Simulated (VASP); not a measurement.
Set up this calculation in VASP 6.6.1, as the native input.

```
Task                   : single point
Functional             : LDA
Potentials or basis    : VASP PAW LDA potentials, release 64 (Ir, C)
Cutoff                 : 600 eV
k mesh                 : 14 × 14 × 14
Occupations            : fermi-dirac, width 0.1 eV
Spin                   : no spin polarisation
Dipole correction      : no
Further INCAR settings : ALGO = Normal; EDIFF = 1e-06; NBANDS = 14
```

The structure of IrC (zincblende type) lies in POSCAR:

```
IrC
1.0
    0.0000000000      2.2662107980      2.2662107980
    2.2662107980      0.0000000000      2.2662107980
    2.2662107980      2.2662107980      0.0000000000
Ir C
1 1
Direct
    0.0000000000      0.0000000000      0.0000000000
    0.2500000000      0.2500000000      0.2500000000
```

The input as run:

INCAR

```
  PREC = Accurate
  ENCUT = 600
  EDIFF = 1E-6
  ISMEAR = -1
  SIGMA = 0.1
  LREAL = False
  LASPH = True
  NELM = 120
  ALGO = Normal
  ISIF = 2
  LWAVE = False
  LCHARG = True
  LELF = True
  LVHAR = True
  NBANDS = 14
  GGA_COMPAT = False
```

KPOINTS

```
Automatic mesh
0
Gamma
  14 14 14
```

Potentials or basis: VASP PAW LDA potentials, release 64 (Ir, C).

Command:

```console
$ cat potpaw_LDA.64/Ir/POTCAR potpaw_LDA.64/C/POTCAR > POTCAR
$ mpirun -np 1 vasp_std > vasp.out
```

It gave:

```
Pressure               : 8.4 GPa
Band gap on the k mesh : zero (an odd number of electrons rules out a gap without spin polarisation)
```

Caveat: the cell stands under pressure; spin-orbit coupling is left out, which moves the levels of the heavy elements; an odd number of electrons without spin polarisation forces a metal; a magnetic or distorted state may lie lower.

Run time: 34 s on 1 thread of Intel(R) Xeon(R) Processor (Emerald Rapids), with other jobs on the host, peak memory 0.18 GiB.
